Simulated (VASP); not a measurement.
# Ba (Fm-3m) in VASP: further runs

Ba is run at these levels: PBE, PBEsol; tasks: relaxation of cell and atoms.

All numbers are computed with VASP 6.6.1; they aren't measurements. Logs are shortened: lines on timing, memory, paths and dates and some standing lists are left out, and cuts for length are marked.

### 1 The cell of the first run

It takes space group Fm-3m (No. 225, cubic). Conventional cell: a = 6.465 Å, b = 6.465 Å, c = 6.465 Å, α = 90.00°, β = 90.00°, γ = 90.00°.

This isn't the form of Ba at room conditions, which is bcc.

### 2 Relaxation of cell and atoms, PBE

Input file INCAR:

```
PREC     = Accurate       # precision mode
ENCUT    = 600            # plane-wave cutoff, eV
EDIFF    = 1E-7           # SCF threshold, eV
ISMEAR   = -1             # smearing method
SIGMA    = 0.05           # smearing width, eV
LREAL    = False          # projectors in reciprocal space
LASPH    = True           # aspherical terms in the spheres
NELM     = 60             # most SCF steps
ALGO     = Normal         # electronic algorithm
ISIF     = 3              # what is computed and relaxed
LWAVE    = False          # write WAVECAR
LCHARG   = False          # write CHGCAR
GGA      = PE             # functional
IBRION   = 2              # ionic algorithm
NSW      = 80             # ionic steps
EDIFFG   = -0.02          # ionic threshold
```

Input file KPOINTS:

```
Automatic mesh
0
Gamma
  7 7 7
```

Input file POSCAR:

```
Ba
1.0
    0.0000000000      3.2326650028      3.2326650028
    3.2326650028      0.0000000000      3.2326650028
    3.2326650028      3.2326650028      0.0000000000
Ba
1
Direct
    0.0000000000      0.0000000000      0.0000000000
```

Potentials or basis: VASP PAW PBE potentials, release 64 (Ba_sv).

Started as:

```
$ cat potpaw_PBE.64/Ba_sv/POTCAR > POTCAR
$ mpirun -np 1 vasp_std > vasp.out
```

OUTCAR:

```text
PREC = Accurate
   ENCUT = 600
   EDIFF = 1E-7
   ISMEAR = -1
   LREAL = False
   LASPH = True
   NELM = 60
   ISIF = 3
   GGA = PE
   IBRION = 2
   NSW = 80
   EDIFFG = -0.02

 ion  position               nearest neighbor table
   1  0.000  0.000  0.000-

  LATTYP: Found a face centered cubic cell.
 ALAT       =     6.4653300056

  Lattice vectors:

 A1 = (   0.0000000000,   3.2326650028,   3.2326650028)
 A2 = (   3.2326650028,   0.0000000000,   3.2326650028)
 A3 = (   3.2326650028,   3.2326650028,   0.0000000000)

Analysis of symmetry for initial positions (statically):
=====================================================================
 Subroutine PRICEL returns:
 Original cell was already a primitive cell.

 Routine SETGRP: Setting up the symmetry group for a
 face centered cubic supercell.

 Subroutine GETGRP returns: Found 48 space group operations
 (whereof 48 operations were pure point group operations)
 out of a pool of 48 trial point group operations.

The static configuration has the point symmetry O_h .

Analysis of symmetry for dynamics (positions and initial velocities):
=====================================================================
 Subroutine PRICEL returns:
 Original cell was already a primitive cell.

 Routine SETGRP: Setting up the symmetry group for a
 face centered cubic supercell.

 Subroutine GETGRP returns: Found 48 space group operations
 (whereof 48 operations were pure point group operations)
 out of a pool of 48 trial point group operations.

The dynamic configuration has the point symmetry O_h .

 Subroutine INISYM returns: Found 48 space group operations
 (whereof 48 operations are pure point group operations),
 and found     1 'primitive' translations

----------------------------------------------------------------------------------------

                                     Primitive cell

  volume of cell :      67.5635

  direct lattice vectors                    reciprocal lattice vectors
     0.000000000  3.232665003  3.232665003    -0.154671146  0.154671146  0.154671146
     3.232665003  0.000000000  3.232665003     0.154671146 -0.154671146  0.154671146
     3.232665003  3.232665003  0.000000000     0.154671146  0.154671146 -0.154671146

  length of vectors
     4.571678690  4.571678690  4.571678690     0.267898283  0.267898283  0.267898283

  position of ions in fractional coordinates (direct lattice)
     0.000000000  0.000000000  0.000000000

  ion indices of the primitive-cell ions
   primitive index   ion index
                 1           1

----------------------------------------------------------------------------------------

 KPOINTS: Automatic mesh

Automatic generation of k-mesh.
 Grid dimensions read from file:
 generate k-points for:    7    7    7

 Generating k-lattice:

  Cartesian coordinates                     Fractional coordinates (reciprocal lattice)
    -0.022095878  0.022095878  0.022095878     0.142857143  0.000000000  0.000000000
     0.022095878 -0.022095878  0.022095878     0.000000000  0.142857143  0.000000000
     0.022095878  0.022095878 -0.022095878     0.000000000  0.000000000  0.142857143

  Length of vectors
     0.038271183  0.038271183  0.038271183

  Shift w.r.t. Gamma in fractional coordinates (k-lattice)
     0.000000000  0.000000000  0.000000000

 Subroutine IBZKPT returns following result:
 ===========================================

 Found     20 irreducible k-points:

 Following reciprocal coordinates:
            Coordinates               Weight
  0.000000  0.000000  0.000000      1.000000
  0.142857  0.000000  0.000000      8.000000
  0.285714  0.000000  0.000000      8.000000
  0.428571  0.000000  0.000000      8.000000
  0.142857  0.142857  0.000000      6.000000
  0.285714  0.142857  0.000000     24.000000
[... 12 lines left out ...]
 -0.428571  0.428571  0.142857     24.000000
 -0.285714  0.428571  0.142857     24.000000
   k-points           NKPTS =     20   k-points in BZ     NKDIM =     20   number of bands    NBANDS=      9
   number of dos      NEDOS =    301   number of ions     NIONS =      1
   total plane-waves  NPLWV =  64000
   dimension x,y,z NGX =    40 NGY =   40 NGZ =   40
   dimension x,y,z NGXF=    80 NGYF=   80 NGZF=   80
   ions per type =               1
   NGX,Y,Z   is equivalent  to a cutoff of  14.55, 14.55, 14.55 a.u.
   NGXF,Y,Z  is equivalent  to a cutoff of  29.09, 29.09, 29.09 a.u.
 SYSTEM =  unknown system
   PREC   = accura    normal or accurate (medium, high low for compatibility)
   ISTART =      0    job   : 0-new  1-cont  2-samecut
   ICHARG =      2    charge: 1-file 2-atom 10-const
   ISPIN  =      1    spin polarized calculation?
   LNONCOLLINEAR =      F non collinear calculations
   LSORBIT =      F    spin-orbit coupling
   LASPH  =      T    aspherical Exc in radial PAW
   ENCUT  =  600.0 eV  44.10 Ry    6.64 a.u.   9.13  9.13  9.13*2*pi/ulx,y,z
   NELM   =     60;   NELMIN=  2; NELMDL= -5     # of ELM steps
   EDIFF  = 0.1E-06   stopping-criterion for ELM
   LREAL  =      F    real-space projection
   EDIFFG = -.2E-01   stopping-criterion for IOM
   NSW    =     80    number of steps for IOM
   IBRION =      2    ionic relax: 0-MD 1-quasi-New 2-CG
   NFREE  =      1    steps in history (QN), initial steepest desc. (CG)
   ISIF   =      3    stress and relaxation
   ISYM   =      2    0-nonsym 1-usesym 2-fastsym
   POTIM  = 0.5000    time-step for ionic-motion
   TEBEG  =    0.0;   TEEND  =   0.0 temperature during run
   PSTRESS=    0.0 pullay stress
   NELECT =      10.0000    total number of electrons
   NUPDOWN=      -1.0000    fix difference up-down
   EMIN   =  10.00;   EMAX   =-10.00  energy-range for DOS
   EFERMI =   0.00;   METHOD = LEGACY
   ISMEAR =    -1;   SIGMA  =   0.05  broadening in eV -4-tet -1-fermi 0-gaus
   EFERMI_NEDOS =   21; number of points for ismear=-14 and -15
   IALGO  =     38    algorithm
   IMIX   =      4    mixing-type and parameters
     AMIX     =   0.40;   BMIX     =  1.00
     AMIX_MAG =   1.60;   BMIX_MAG =  1.00
  volume/ion in A,a.u.               =      67.56       455.94
  Fermi-wavevector in a.u.,A,eV,Ry     =   0.865973  1.636451 10.203124  0.749908
  Thomas-Fermi vector in A             =   1.984294
   LORBIT       =      0    0 simple, 1 ext, 2 COOP (PROOUT), +10 PAW based schemes
   GGA     = PE    functional components
   LHFCALC =     F    Hartree Fock is set to
   AEXX    =    0.0000 exact exchange contribution
   IVDW    =     0    specifies the selected vdW correction
   LEPSILON=     F    determine dielectric tensor
   LRPA    =     F    only Hartree local field effects (RPA)
 conjugate gradient relaxation of ions
 non-spin polarized calculation
  energy-cutoff  :      600.00
  volume of cell :       67.56
 maximum number of plane-waves:      2269
 NGX is ok and might be reduce to    40

--------------------------------------- Ionic step        1  -------------------------------------------

 number of electron      10.0000000 magnetization

 number of electron       9.9999999 magnetization

 Free energy of the ion-electron system (eV)
  ---------------------------------------------------
  ext. energy  EPLUGINS =         0.00000000
  ---------------------------------------------------
  free energy    TOTEN  =        -1.89568259 eV

  energy without entropy =       -1.88388007  energy(sigma->0) =       -1.88978133

------------------------ aborting loop because EDIFF is reached ----------------------------------------

  FORCE on cell =-STRESS in cart. coord.  units (eV):
  Direction    XX          YY          ZZ          XY          YZ          ZX
  --------------------------------------------------------------------------------------
  -------------------------------------------------------------------------------------
  Total       -0.1306934     -0.1306934     -0.1306934      0.0000000      0.0000000     -0.0000000
  in kB       -3.0992186     -3.0992186     -3.0992186      0.0000000      0.0000000     -0.0000000
  external PRESSURE =      -3.0992186 kB  Pullay stress =       0.0000000 kB

 VOLUME and BASIS-vectors are now :
 -----------------------------------------------------------------------------
  energy-cutoff  :      600.00
  volume of cell :       67.56
      direct lattice vectors                 reciprocal lattice vectors
     0.000000000  3.232665003  3.232665003    -0.154671146  0.154671146  0.154671146
     3.232665003  0.000000000  3.232665003     0.154671146 -0.154671146  0.154671146
     3.232665003  3.232665003  0.000000000     0.154671146  0.154671146 -0.154671146
[... 36 lines left out ...]
 POSITION                                       TOTAL-FORCE (eV/Angst)
 -----------------------------------------------------------------------------------
      0.00000      0.00000      0.00000         0.000000     -0.000000     -0.000000
 -----------------------------------------------------------------------------------
    total drift:                               -0.000000     -0.000000     -0.000000

  FREE ENERGIE OF THE ION-ELECTRON SYSTEM (eV)
  ---------------------------------------------------
  free  energy   TOTEN  =        -1.8975314294 eV

  energy  without entropy=       -1.8857382941  energy(sigma->0) =       -1.89163486

--------------------------------------- Ionic step        3  -------------------------------------------

 number of electron      10.0000000 magnetization

 Free energy of the ion-electron system (eV)
  ---------------------------------------------------
  ext. energy  EPLUGINS =         0.00000000
  ---------------------------------------------------
  free energy    TOTEN  =        -1.89809987 eV

  energy without entropy =       -1.88622569  energy(sigma->0) =       -1.89216278

 E-fermi :   1.5534     XC(G=0):  -7.3020

 val. band max:        1.5356872148   @ k =  -0.2857   0.4286   0.1429
 cond. band min:       1.5598262229   @ k =  -0.4286   0.4286   0.0000
 fundamental gap:      0.0241390081
 Fermi energy:         1.5533962395

 k-point     1 :       0.0000    0.0000    0.0000
  band No.  band energies     occupation
      1     -27.3918      2.00000
      2     -12.3638      2.00000
      3     -12.3638      2.00000
      4     -12.3638      2.00000
      5      -1.2011      2.00000
      6       3.3059      0.00000
      7       3.3059      0.00000
      8       3.3059      0.00000
      9       4.8091      0.00000

 k-point     2 :       0.1429    0.0000    0.0000
  band No.  band energies     occupation
      1     -27.3853      2.00000
      2     -12.4454      2.00000
      3     -12.3742      2.00000
      4     -12.3742      2.00000
      5      -0.8638      2.00000
      6       2.9352      0.00000
      7       3.4467      0.00000
      8       3.4467      0.00000
      9       4.6424      0.00000
[... 236 lines left out ...]
 POSITION                                       TOTAL-FORCE (eV/Angst)
 -----------------------------------------------------------------------------------
      0.00000      0.00000      0.00000         0.000000     -0.000000     -0.000000
 -----------------------------------------------------------------------------------
    total drift:                               -0.000000     -0.000000     -0.000000

  FREE ENERGIE OF THE ION-ELECTRON SYSTEM (eV)
  ---------------------------------------------------
  free  energy   TOTEN  =        -1.8980998735 eV

  energy  without entropy=       -1.8862256884  energy(sigma->0) =       -1.89216278

 reached required accuracy - stopping structural energy minimisation
```

Run time: 28 s. Hardware: 1 thread of Intel Xeon 6975P-C (Granite Rapids), shared host; peak memory 0.24 GiB.

What came out:

```yaml
Free_energy: -1.8981 eV
Relaxed_volume: 65.17 Å³/atom
Relaxed_cell: a = 4.517 Å, b = 4.517 Å, c = 4.517 Å, α = 60.00°, β = 60.00°, γ = 60.00°
Space_group_after_relaxing_to_0.1_Å: Fm-3m (No. 225)
Energy_gained_by_relaxing: 2.4 meV/atom
Ionic_steps: 3
Pressure_after_relaxing: 0.0 GPa
Band_gap_on_the_k_mesh: zero (bands 5 and 6 overlap by 0.05 eV)
```

The path:
| step | energy change (eV) | largest force (eV/Å) | pressure (GPa) | volume (Å³) |
| --- | --- | --- | --- | --- |
| 1 | 0.0000 | 0.0000 | -0.31 | 67.56 |
| 2 | -0.0018 | 0.0000 | -0.15 | 66.29 |
| 3 | -0.0024 | 0.0000 | -0.01 | 65.17 |

Final structure:
```xyz
1
Lattice="0.0000 3.1941 3.1941 3.1941 0.0000 3.1941 3.1941 3.1941 0.0000" Properties=species:S:1:pos:R:3 pbc="T T T"
Ba    0.0000    0.0000    0.0000
```

Levels at points of the mesh, in eV from the Fermi level:
| k point | band 1 | band 2 | band 3 | band 4 | band 5 | band 6 | band 7 | band 8 | band 9 |
| --- | --- | --- | --- | --- | --- | --- | --- | --- | --- |
| (0.00, 0.00, 0.00) | -28.95 | -13.92 | -13.92 | -13.92 | -2.75 | 1.75 | 1.75 | 1.75 | 3.26 |

Caveat: spin-orbit coupling is left out, which moves the levels of the heavy elements.

[end of part 1 of 2]

The gap in the log of VASP goes by the Fermi energy; the results here count the filled bands.